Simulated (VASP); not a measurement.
# BaO in VASP: notebook, part 3 of 3

VASP 6.6.1. Earlier steps stand in the parts before.

## Step 5: Electric field gradients, LDA (20.17 Å³/atom)

This run uses another cell than the first one, of 20.17 Å³/atom.

INCAR

```
ALGO     = Normal         # electronic algorithm
EDIFF    = 1E-8           # SCF threshold, eV
ENCUT    = 520            # plane-wave cutoff, eV
GGA_COMPAT= F            
ISIF     = 2              # what is computed and relaxed
ISMEAR   = -1             # smearing method
LASPH    = T              # aspherical terms in the spheres
LCHARG   = F              # write CHGCAR
LEFG     = T            
LREAL    = F              # projectors in reciprocal space
LWAVE    = F              # write WAVECAR
NBANDS   = 15             # bands
NELM     = 120            # most SCF steps
PREC     = Accurate       # precision mode
SIGMA    = 0.02           # smearing width, eV
```

KPOINTS

```
k-points
0
Gamma
  8 8 8
```

POSCAR

```
BaO
1.0
    0.0000000000      2.7222203229      2.7222203229
    2.7222203229      0.0000000000      2.7222203229
    2.7222203229      2.7222203229      0.0000000000
Ba O
1 1
Direct
    0.0000000000      0.0000000000      0.0000000000
    0.5000000000      0.5000000000      0.5000000000
```

Potentials or basis: VASP PAW LDA potentials, release 64 (Ba_sv, O).

The run is started by

```console
$ cat potpaw_LDA.64/Ba_sv/POTCAR potpaw_LDA.64/O/POTCAR > POTCAR
$ mpirun -np 1 vasp_std > vasp.out
```

OUTCAR:

```text
EDIFF = 1E-8
   ENCUT = 520
   ISIF = 2
   ISMEAR = -1
   LASPH = T
   LREAL = F
   NELM = 120
   PREC = Accurate

 ion  position               nearest neighbor table
   1  0.000  0.000  0.000-   2 2.72   2 2.72   2 2.72   2 2.72   2 2.72   2 2.72
   2  0.500  0.500  0.500-   1 2.72   1 2.72   1 2.72   1 2.72   1 2.72   1 2.72

  LATTYP: Found a face centered cubic cell.
 ALAT       =     5.4444406458

  Lattice vectors:

 A1 = (   0.0000000000,   2.7222203229,   2.7222203229)
 A2 = (   2.7222203229,   0.0000000000,   2.7222203229)
 A3 = (   2.7222203229,   2.7222203229,   0.0000000000)

Analysis of symmetry for initial positions (statically):
=====================================================================
 Subroutine PRICEL returns:
 Original cell was already a primitive cell.

 Routine SETGRP: Setting up the symmetry group for a
 face centered cubic supercell.

 Subroutine GETGRP returns: Found 48 space group operations
 (whereof 48 operations were pure point group operations)
 out of a pool of 48 trial point group operations.

The static configuration has the point symmetry O_h .

Analysis of symmetry for dynamics (positions and initial velocities):
=====================================================================
 Subroutine PRICEL returns:
 Original cell was already a primitive cell.

 Routine SETGRP: Setting up the symmetry group for a
 face centered cubic supercell.

 Subroutine GETGRP returns: Found 48 space group operations
 (whereof 48 operations were pure point group operations)
 out of a pool of 48 trial point group operations.

The dynamic configuration has the point symmetry O_h .

 Subroutine INISYM returns: Found 48 space group operations
 (whereof 48 operations are pure point group operations),
 and found     1 'primitive' translations

----------------------------------------------------------------------------------------

                                     Primitive cell

  volume of cell :      40.3459

  direct lattice vectors                    reciprocal lattice vectors
     0.000000000  2.722220323  2.722220323    -0.183673598  0.183673598  0.183673598
     2.722220323  0.000000000  2.722220323     0.183673598 -0.183673598  0.183673598
     2.722220323  2.722220323  0.000000000     0.183673598  0.183673598 -0.183673598

  length of vectors
     3.849800900  3.849800900  3.849800900     0.318132003  0.318132003  0.318132003

  position of ions in fractional coordinates (direct lattice)
     0.000000000  0.000000000  0.000000000
     0.500000000  0.500000000  0.500000000

  ion indices of the primitive-cell ions
   primitive index   ion index
                 1           1
                 2           2

----------------------------------------------------------------------------------------

 KPOINTS: k-points

[... 83 lines left out ...]
   EFERMI_NEDOS =   21; number of points for ismear=-14 and -15
   IALGO  =     38    algorithm
   IMIX   =      4    mixing-type and parameters
     AMIX     =   0.40;   BMIX     =  1.00
     AMIX_MAG =   1.60;   BMIX_MAG =  1.00
  volume/ion in A,a.u.               =      20.17       136.13
  Fermi-wavevector in a.u.,A,eV,Ry     =   1.202767  2.272900 19.682852  1.446649
  Thomas-Fermi vector in A             =   2.338539
   LORBIT       =      0    0 simple, 1 ext, 2 COOP (PROOUT), +10 PAW based schemes
   GGA     = CA    functional components
   LHFCALC =     F    Hartree Fock is set to
   AEXX    =    0.0000 exact exchange contribution
   IVDW    =     0    specifies the selected vdW correction
   LEPSILON=     F    determine dielectric tensor
   LRPA    =     F    only Hartree local field effects (RPA)
 non-spin polarized calculation
  energy-cutoff  :      520.00
  volume of cell :       40.35
 maximum number of plane-waves:      1106
 NGX is ok and might be reduce to    30

 number of electron      15.9999995 magnetization

 Free energy of the ion-electron system (eV)
  ---------------------------------------------------
  ext. energy  EPLUGINS =         0.00000000
  ---------------------------------------------------
  free energy    TOTEN  =       -13.10603086 eV

  energy without entropy =      -13.10603086  energy(sigma->0) =      -13.10603086

 E-fermi :   2.3945     XC(G=0): -10.3051

 val. band max:        1.9241990915   @ k =   0.5000   0.5000   0.0000
 cond. band min:       3.5454921739   @ k =   0.5000   0.5000   0.0000
 fundamental gap:      1.6212930824
 Fermi energy:         2.3944996330

 k-point     1 :       0.0000    0.0000    0.0000
  band No.  band energies     occupation
      1     -23.8614      2.00000
      2     -12.9351      2.00000
      3      -8.2615      2.00000
      4      -8.2615      2.00000
      5      -8.2615      2.00000
      6       1.4131      2.00000
      7       1.4131      2.00000
      8       1.4131      2.00000
      9       5.4594      0.00000
     10       6.4734      0.00000
     11       6.4734      0.00000
     12       6.4734      0.00000
     13       8.9226      0.00000
     14       8.9226      0.00000
[... 401 lines left out ...]
      2     -13.6698      2.00000
      3      -9.0208      2.00000
      4      -8.9937      2.00000
      5      -8.3659      2.00000
      6       0.1119      2.00000
      7       0.8303      2.00000
      8       0.8903      2.00000
      9       6.6726      0.00000
     10       7.3017      0.00000
     11       9.9320      0.00000
     12      10.0317      0.00000
     13      12.3472      0.00000
     14      13.9308      0.00000
     15      14.2791      0.00000

 [... further k-points ...]

------------------------ aborting loop because EDIFF is reached ----------------------------------------

  FORCE on cell =-STRESS in cart. coord.  units (eV):
  Direction    XX          YY          ZZ          XY          YZ          ZX
  --------------------------------------------------------------------------------------
  -------------------------------------------------------------------------------------
  Total        0.4396257      0.4396257      0.4396257      0.0000000      0.0000000      0.0000000
  in kB       17.4579748     17.4579748     17.4579748      0.0000000      0.0000000      0.0000000
  external PRESSURE =      17.4579748 kB  Pullay stress =       0.0000000 kB

 VOLUME and BASIS-vectors are now :
 -----------------------------------------------------------------------------
  energy-cutoff  :      520.00
  volume of cell :       40.35
      direct lattice vectors                 reciprocal lattice vectors
     0.000000000  2.722220323  2.722220323    -0.183673598  0.183673598  0.183673598
     2.722220323  0.000000000  2.722220323     0.183673598 -0.183673598  0.183673598
     2.722220323  2.722220323  0.000000000     0.183673598  0.183673598 -0.183673598

 POSITION                                       TOTAL-FORCE (eV/Angst)
 -----------------------------------------------------------------------------------
      0.00000      0.00000      0.00000         0.000000     -0.000000      0.000000
      2.72222      2.72222      2.72222        -0.000000      0.000000     -0.000000
 -----------------------------------------------------------------------------------
    total drift:                                0.000000      0.000000      0.000000

  FREE ENERGIE OF THE ION-ELECTRON SYSTEM (eV)
  ---------------------------------------------------
  free  energy   TOTEN  =       -13.1060308568 eV

  energy  without entropy=      -13.1060308568  energy(sigma->0) =      -13.10603086

 Electric field gradients (V/A^2)
---------------------------------------------------------------------
 ion       V_xx      V_yy      V_zz      V_xy      V_xz      V_yz
---------------------------------------------------------------------
   1       0.000     0.000    -0.000    -0.000    -0.000    -0.000
   2      -0.000     0.000    -0.000    -0.002    -0.002    -0.002
---------------------------------------------------------------------

 Electric field gradients after diagonalization (V/A^2)
 (convention: |V_zz| > |V_xx| > |V_yy|)
----------------------------------------------------------------------
 ion       V_xx      V_yy      V_zz     asymmetry (V_yy - V_xx)/ V_zz
----------------------------------------------------------------------
   1       0.000     0.000    -0.000       0.000
   2       0.002     0.002    -0.003       0.000
----------------------------------------------------------------------

           NMR quadrupolar parameters

 Cq : quadrupolar parameter    Cq=e*Q*V_zz/h
 eta: asymmetry parameters     (V_yy - V_xx)/ V_zz
 Q  : nuclear electric quadrupole moment in mb (millibarn)
----------------------------------------------------------------------
 ion       Cq(MHz)       eta       Q (mb)
----------------------------------------------------------------------
   1      -0.000       0.000       1.000
   2      -0.000       0.000       1.000
----------------------------------------------------------------------
```

Run time: 28 s. Hardware: 1 thread of Intel Xeon Platinum 8259CL at 2.50GHz (Skylake/Cascade Lake), shared host; peak memory 0.16 GiB.

What came out:

| Item | Value |
| --- | --- |
| Free energy | -13.1060 eV |
| Pressure | 1.7 GPa |
| Band gap on the k mesh | 1.62 eV |
| Largest electric field gradient by atom | under 0.05 V/Å² on every atom |

Caveat: spin-orbit coupling is left out, which moves the levels of the heavy elements.

## Step 6: Overview

```tsv
potentials or basis	cell	cutoff (eV)	gap on the mesh (eV)	pressure (GPa)
VASP PAW LDA potentials, release 64 (Ba_sv, O_h)	a = 3.928, b = 3.928, c = 3.889 Å, angles 60.3, 60.3, 59.3°, 2 atoms	1000	1.76	-2.3
VASP PAW LDA potentials, release 64 (Ba_sv, O_h)	a = 3.909, b = 3.909, c = 3.889 Å, angles 60.2, 60.2, 59.7°, 2 atoms	1000	1.75	-1.6
VASP PAW LDA potentials, release 64 (Ba_sv, O)	a = 3.810 Å, angles 60.0°, 2 atoms	520	1.48	4.8
VASP PAW LDA potentials, release 64 (Ba_sv, O)	a = 3.850 Å, angles 60.0°, 2 atoms	520	1.62	1.7
```

Alike in all rows: task electric field gradients; level LDA; no spin polarisation; k mesh 8 × 8 × 8; smearing fermi-dirac 0.02 eV.

Caveats: spin-orbit coupling is left out, which moves the levels of the heavy elements; the cell stands under pressure (at least some runs).

Absolute energies hang on the potentials; compare differences alone.
